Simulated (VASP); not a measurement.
# HoZnO2 (P6/mmm) in VASP: further runs, part 2 of 2

VASP 6.6.1. Earlier steps stand in the parts before.

## 3. Relaxation of cell and atoms, PBE

Input file INCAR:

```
SYSTEM = HoZnO2
ALGO = Normal
EDIFF = 1E-7
EDIFFG = -0.01
ENCUT = 600
GGA = PE
GGA_COMPAT = .False.
IBRION = 2
ISIF = 3
ISMEAR = 0
LASPH = .True.
LCHARG = .False.
LMAXMIX = 6
LREAL = .False.
LWAVE = .False.
NELM = 200
NELMIN = 4
NSW = 100
PREC = Accurate
SIGMA = 0.1
```

Input file KPOINTS:

```
k-points
0
Gamma
  12 12 6
  0 0 0
```

Input file POSCAR:

```
HoZnO2
1.0
    4.1325495151      0.0000000000      0.0000000000
   -2.0662747575      3.5788928625      0.0000000000
    0.0000000000      0.0000000000      7.5584244925
Ho Zn O
1 1 2
Direct
    0.0000000000      0.0000000000      0.5000000000
    0.0000000000      0.0000000000      0.0000000000
    0.0000000000      0.0000000000      0.2310574850
    0.0000000000      0.0000000000      0.7689425150
```

Potentials or basis: VASP PAW PBE potentials, release 64 (Ho_3, Zn, O), 4f in core.

On the command line:

```sh
cat potpaw_PBE.64/Ho_3/POTCAR potpaw_PBE.64/Zn/POTCAR potpaw_PBE.64/O/POTCAR > POTCAR
mpirun -np 1 vasp_std > vasp.out
```

OUTCAR:

```text
SYSTEM = HoZnO2
   EDIFF = 1E-7
   EDIFFG = -0.01
   ENCUT = 600
   GGA = PE
   IBRION = 2
   ISIF = 3
   ISMEAR = 0
   LASPH = .True.
   LREAL = .False.
   NELM = 200
   NELMIN = 4
   NSW = 100
   PREC = Accurate

 ion  position               nearest neighbor table
   1  0.000  0.000  0.500-   3 2.03   4 2.03
   2  0.000  0.000  0.000-   3 1.75   4 1.75
   3  0.000  0.000  0.231-   2 1.75   1 2.03
   4  0.000  0.000  0.769-   2 1.75   1 2.03

  LATTYP: Found a hexagonal cell.
 ALAT       =     4.1325495151
 C/A-ratio  =     1.8289979261

  Lattice vectors:

 A1 = (   4.1325495151,   0.0000000000,   0.0000000000)
 A2 = (  -2.0662747575,   3.5788928625,   0.0000000000)
 A3 = (   0.0000000000,   0.0000000000,   7.5584244925)

Analysis of symmetry for initial positions (statically):
=====================================================================
 Subroutine PRICEL returns:
 Original cell was already a primitive cell.

 Routine SETGRP: Setting up the symmetry group for a
 hexagonal supercell.

 Subroutine GETGRP returns: Found 24 space group operations
 (whereof 24 operations were pure point group operations)
 out of a pool of 24 trial point group operations.

The static configuration has the point symmetry D_6h.

Analysis of symmetry for dynamics (positions and initial velocities):
=====================================================================
 Subroutine PRICEL returns:
 Original cell was already a primitive cell.

 Routine SETGRP: Setting up the symmetry group for a
 hexagonal supercell.

 Subroutine GETGRP returns: Found 24 space group operations
 (whereof 24 operations were pure point group operations)
 out of a pool of 24 trial point group operations.

The dynamic configuration has the point symmetry D_6h.
[... 134 lines left out ...]
 conjugate gradient relaxation of ions
 non-spin polarized calculation
 Gauss-broadening in eV      SIGMA  =   0.10
  energy-cutoff  :      600.00
  volume of cell :      111.79
 maximum number of plane-waves:      3769
 NGX is ok and might be reduce to    36
   NGX = 17   NGY = 17   NGZ = 31

--------------------------------------- Ionic step        1  -------------------------------------------

 number of electron      33.0000014 magnetization

 Free energy of the ion-electron system (eV)
  ---------------------------------------------------
  ext. energy  EPLUGINS =         0.00000000
  ---------------------------------------------------
  free energy    TOTEN  =       -20.88839283 eV

  energy without entropy =      -20.87895880  energy(sigma->0) =      -20.88367581

------------------------ aborting loop because EDIFF is reached ----------------------------------------

  FORCE on cell =-STRESS in cart. coord.  units (eV):
  Direction    XX          YY          ZZ          XY          YZ          ZX
  --------------------------------------------------------------------------------------
  -------------------------------------------------------------------------------------
  Total       -0.0807846     -0.0807846      1.5376336     -0.0000000      0.0000000      0.0000000
  in kB       -1.1578203     -1.1578203     22.0376555     -0.0000000      0.0000000      0.0000000
  external PRESSURE =       6.5740049 kB  Pullay stress =       0.0000000 kB
[... 95 lines left out ...]
  FREE ENERGIE OF THE ION-ELECTRON SYSTEM (eV)
  ---------------------------------------------------
  free  energy   TOTEN  =       -20.8917380609 eV

  energy  without entropy=      -20.8823329290  energy(sigma->0) =      -20.88703549

[... ionic steps 4 to 9 ...]

--------------------------------------- Ionic step       10  -------------------------------------------

 number of electron      33.0000007 magnetization

------------------------ aborting loop because EDIFF is reached ----------------------------------------
[... 71 lines left out ...]
--------------------------------------- Ionic step       12  -------------------------------------------

 number of electron      33.0000007 magnetization

 Free energy of the ion-electron system (eV)
  ---------------------------------------------------
  ext. energy  EPLUGINS =         0.00000000
  ---------------------------------------------------
  free energy    TOTEN  =       -20.89235811 eV

  energy without entropy =      -20.88317545  energy(sigma->0) =      -20.88776678

 E-fermi :  -0.4651     XC(G=0):  -7.4767

 val. band max:       -0.4660915798   @ k =   0.3333   0.0833   0.1667
 cond. band min:      -0.4494154763   @ k =   0.3333   0.0833   0.3333
 fundamental gap:      0.0166761036
 Fermi energy:        -0.4651211743

 k-point     1 :       0.0000    0.0000    0.0000
  band No.  band energies     occupation
      1     -24.5696      2.00000
      2     -24.5347      2.00000
      3     -24.5347      2.00000
      4     -18.2186      2.00000
      5     -16.9053      2.00000
      6      -8.0947      2.00000
[... 541 lines left out ...]
     19       2.2901      0.00000
     20       3.1517      0.00000

 [... further k-points ...]
[... 5 lines left out ...]
  --------------------------------------------------------------------------------------
  -------------------------------------------------------------------------------------
  Total       -0.0128672     -0.0128672     -0.0001406     -0.0000000     -0.0000000      0.0000000
  in kB       -0.1864253     -0.1864253     -0.0020378     -0.0000000     -0.0000000      0.0000000
  external PRESSURE =      -0.1249628 kB  Pullay stress =       0.0000000 kB
[... 19 lines left out ...]
  FREE ENERGIE OF THE ION-ELECTRON SYSTEM (eV)
  ---------------------------------------------------
  free  energy   TOTEN  =       -20.8923581065 eV

  energy  without entropy=      -20.8831754473  energy(sigma->0) =      -20.88776678

 reached required accuracy - stopping structural energy minimisation
```

OSZICAR:

```text
N       E                     dE             d eps       ncg     rms          rms(c)
DAV:   1     0.336117654454E+03    0.33612E+03   -0.15787E+04  3080   0.178E+03
DAV:   2     0.314656115696E+02   -0.30465E+03   -0.29268E+03  5008   0.530E+02
DAV:   3    -0.248598976272E+02   -0.56326E+02   -0.54685E+02  5088   0.174E+02
DAV:   4    -0.277021522648E+02   -0.28423E+01   -0.28209E+01  4512   0.390E+01
[... 125 lines left out ...]
DAV:   4    -0.208923636858E+02    0.78305E-04   -0.19362E-04  5016   0.171E-01    0.432E-02
DAV:   5    -0.208923616109E+02    0.20749E-05   -0.16472E-05  3820   0.408E-02    0.388E-02
DAV:   6    -0.208923579221E+02    0.36888E-05   -0.25422E-05  5456   0.401E-02    0.729E-03
DAV:   7    -0.208923580191E+02   -0.96973E-07   -0.19856E-06  3716   0.124E-02    0.893E-03
DAV:   8    -0.208923581065E+02   -0.87398E-07   -0.11388E-07  2312   0.423E-03
  12 F= -.20892358E+02 E0= -.20887767E+02  d E =-.305521E-04
```

It took 19 min on 1 thread of AMD EPYC 9R45 (Zen 5), shared host; peak memory 0.43 GiB.

What came out:

```
Free energy                           : -20.8924 eV
Relaxed volume                        : 27.65 Å³/atom
Relaxed cell                          : a = 4.101 Å, b = 4.101 Å, c = 7.591 Å, α = 90.00°, β = 90.00°, γ = 120.00°
Space group after relaxing (to 0.1 Å) : P6/mmm (No. 191)
Energy gained by relaxing             : 1.0 meV/atom
Ionic steps                           : 12
Pressure after relaxing               : 0.0 GPa
Band gap on the k mesh                : zero (an odd number of electrons rules out a gap without spin polarisation)
```

Forces on the atoms (eV/Å):
```
Ho   0.000  0.000  0.000
Zn   0.000  0.000  0.000
O    0.000  0.000 -0.003
O    0.000  0.000  0.003
```

The path:
```tsv
step	energy change (eV)	largest force (eV/Å)	pressure (GPa)	volume (Å³)
1	0.0000	0.0410	0.66	111.79
2	0.0300	0.0316	-2.25	113.64
3	-0.0033	0.0373	-0.09	112.23
4	-0.0033	0.0380	-0.07	112.22
5	-0.0035	0.0310	-0.07	112.04
6	-0.0035	0.0383	-0.06	112.02
7	-0.0036	0.0346	-0.05	111.83
8	-0.0039	0.0215	-0.06	111.26
9	-0.0038	0.0050	-0.07	110.13
10	-0.0039	0.0088	-0.08	110.72
11	-0.0038	0.0061	0.17	110.29
12	-0.0040	0.0026	-0.01	110.58
```

Final structure:
```
Ho Zn O
1.0
     4.10147    0.00000    0.00000
    -2.05074    3.55198    0.00000
     0.00000    0.00000    7.59067
Ho Zn O
1 1 2
Direct
  0.00000 0.00000 0.50000
  0.00000 0.00000 0.00000
  0.00000 0.00000 0.23124
  0.00000 0.00000 0.76876
```

Caveat: spin-orbit coupling is left out, which moves the levels of the heavy elements; the 4f electrons are frozen in the core, so they carry no moment and show no levels; an odd number of electrons without spin polarisation forces a metal; a magnetic or distorted state may lie lower; the run has no spin polarisation.
